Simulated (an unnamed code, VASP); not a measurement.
Cr in VASP and in the unnamed code

The input INCAR:

```
SYSTEM = Cr
PREC = Accurate
ENCUT = 520
EDIFF = 1E-6
ISMEAR = -1
SIGMA = 1.0
LREAL = .False.
LASPH = .True.
NELM = 60
ALGO = Normal
ISIF = 2
LWAVE = .False.
LCHARG = .False.
NBANDS = 12
```

File KPOINTS:

```
regular mesh
0
Gamma
  16 16 16
  0 0 0
```

File POSCAR:

```
Cr
1.0
   -1.3942485114      1.3942485114      1.3942485114
    1.3942485114     -1.3942485114      1.3942485114
    1.3942485114      1.3942485114     -1.3942485114
Cr
1
Direct
    0.0000000000      0.0000000000      0.0000000000
```

Input for the unnamed code:

```yaml
crystal:
  lattice:
    - [-1.3942485114, 1.3942485114, 1.3942485114]
    - [1.3942485114, -1.3942485114, 1.3942485114]
    - [1.3942485114, 1.3942485114, -1.3942485114]
  atoms:
    - { symbol: Cr, position: [0.0, 0.0, 0.0] }
hamiltonian:
  xc: lda
  pseudopotentials:
    kind: paw
    paw:
      Cr: "pseudopotentials/Cr.paw"
basis:
  ecutwfc: 420
  fft_grid_basis: typed
kpoints:
  mp_grid: { grid: [16, 16, 16], shift: [0, 0, 0] }
magnetization:
  spin_polarized: false
scf:
  occupations: { method: fermi_dirac, width: 1.0 }
  lower_state_search: "off"
output:
  stress: true
```

Alike in both runs: task single point; functional LDA; k mesh 16 × 16 × 16; occupations fermi-dirac, width 1 eV; no spin polarisation.

|  | VASP | unnamed code |
| --- | --- | --- |
| version | VASP 6.6.1 | unnamed code |
| potentials or method | VASP PAW LDA potentials, release 64 (Cr_pv), cutoff 520 eV | plane waves (420 eV) with PAW, scalar-relativistic |
| valence electrons in the cell | 12 | 14 |

|  | VASP | unnamed code | unnamed code less VASP |
| --- | --- | --- | --- |
| pressure (GPa) | 36.7 | 36.3 | -0.45 |

LDA's correlation is that of Perdew and Zunger in VASP and of Perdew and Wang (1992) in the unnamed code. Both programs put the cell under a high pressure, so it lies far from rest at this level. VASP's potentials hold 12 valence electrons a cell and the unnamed code's 14, so a difference there can come from the potentials and not from the codes.

How long it took:

|  | VASP | unnamed code |
| --- | --- | --- |
| wall time | not given | 0.86 s |
| run on | 1 core | 2 threads |
| processor | Intel Xeon Platinum 8488C (Sapphire Rapids) | Arm Neoverse V1 |
| launch command | `mpirun -np 1 vasp_std > vasp.out` | `dft run input.yaml --threads 2 --pin off --max-ram 5120MiB --backend cpu --events-out ev --progress --plain --runs-dir out` |

Each run was timed once on a host shared with other jobs, which can slow it. A run may also have computed things that aren't shown. The unnamed code was a development build. These times show the scale of the cost.
